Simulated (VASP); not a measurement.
Write the native input for VASP 6.6.1 that does the following.

| Quantity | Value |
| --- | --- |
| Task | single point |
| Functional | PBE |
| Potentials or basis | VASP PAW PBE potentials, release 64 (Al, Cd, P) |
| Cutoff | 520 eV |
| k mesh | 6 × 6 × 6 |
| Occupations | gaussian, width 0.1 eV |
| Spin | no spin polarisation |
| Dipole correction | no |
| Further INCAR settings | ALGO = Normal; EDIFF = 1e-07; NBANDS = 41 |

The structure of Al2Cd3P4 lies in POSCAR:

```
Al2Cd3P4
1.0
    2.5744298905      1.4863477903     10.4080171932
   -2.5744298905      1.4863477903     10.4080171932
    0.0000000000     -2.9726955806     10.4080171932
Al Cd P
2 3 4
Direct
    0.5774223407      0.5774223407      0.5774223407
    0.4225776593      0.4225776593      0.4225776593
    0.0887481875      0.0887481875      0.0887481875
    0.9112518125      0.9112518125      0.9112518125
    0.0000000000      0.0000000000      0.0000000000
    0.0000000000      0.0000000000      0.5000000000
    0.5000000000      0.0000000000      0.0000000000
    0.0000000000      0.5000000000      0.0000000000
    0.5000000000      0.5000000000      0.5000000000
```

The cell was generated, and may not be a known phase.

The input as run:

INCAR

```
SYSTEM = Al2Cd3P4
PREC = Accurate
ENCUT = 520
EDIFF = 1E-7
ISMEAR = 0
SIGMA = 0.1
LREAL = .FALSE.
LASPH = .TRUE.
NELM = 100
ALGO = Normal
ISIF = 2
LWAVE = .FALSE.
LCHARG = .TRUE.
GGA = PE
LELF = .TRUE.
LVHAR = .TRUE.
NBANDS = 41
```

KPOINTS

```
regular mesh
0
G
  6 6 6
  0 0 0
```

Potentials or basis: VASP PAW PBE potentials, release 64 (Al, Cd, P).

Run with:

```console
$ cat potpaw_PBE.64/Al/POTCAR potpaw_PBE.64/Cd/POTCAR potpaw_PBE.64/P/POTCAR > POTCAR
$ mpirun -np 1 vasp_std > vasp.out
```

Results of the run:

```json
{
  "Pressure": "-0.2 GPa",
  "Largest force": "0.033 eV/Å",
  "Band gap on the k mesh": "zero (bands 31 and 32 overlap by 1.04 eV)"
}
```

Run time: 42 min on 1 thread of Intel(R) Xeon(R) Platinum 8488C (Sapphire Rapids), on a shared host, peak memory 1.2 GiB.
